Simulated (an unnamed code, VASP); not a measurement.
BN: VASP beside the unnamed code

```
CELL_PARAMETERS angstrom
0.00000 1.80481 1.83189
1.80481 0.00000 1.83189
1.80481 1.80481 0.00000
ATOMIC_POSITIONS crystal
B 0.00000 0.00000 0.00000
N 0.75000 0.75000 0.75000
```

Change from the starting cell: strain +0.0150 x Voigt [0, 0, 1, 0, 0, 0], atoms carried along.

Alike in both runs: task single point; functional r2SCAN; k mesh 12 × 12 × 12; occupations gaussian, width 0.05 eV; no spin polarisation.

```csv
,VASP,unnamed code
version,VASP 6.6.1,unnamed code
potentials or method,"VASP PAW PBE potentials, release 64 (B_h, N_h)","scalar-relativistic, plane waves, PAW"
plane-wave cutoff (eV),1460,500
valence electrons in the cell,8,8
```

VASP gave:

* gap on the k mesh at the Fermi level (eV): 4.84
* least direct gap on the mesh (eV): 9.41
* pressure (GPa): -6.1
* traceless stress, the component that is largest in VASP (GPa): -6.49

Question: Which values does the unnamed code return?

Answer: gap on the k mesh at the Fermi level (eV): 4.85; least direct gap on the mesh (eV): 9.43; pressure (GPa): -5.6; traceless stress, the component that is largest in VASP (GPa): -6.47.

VASP's potentials were made for PBE, not for r2SCAN.

Cost of the runs:

|  | VASP | unnamed code |
| --- | --- | --- |
| wall time | not given | 1.7 s |
| run on | 1 core | 1 thread |
| processor | AMD EPYC 7R13 (Zen 3) | Intel Xeon 6975P-C (Granite Rapids) |
| launch command | `mpirun -np 1 vasp_std > vasp.out` | `dft run input.yaml --threads 1 --pin off --max-ram 2560MiB --backend cpu --events-out ev --progress --plain --runs-dir out` |

Each time is that of a single run on a shared host, so it is rough. A run may also have computed things that aren't shown. The unnamed code was a development build. These times show the scale of the cost.
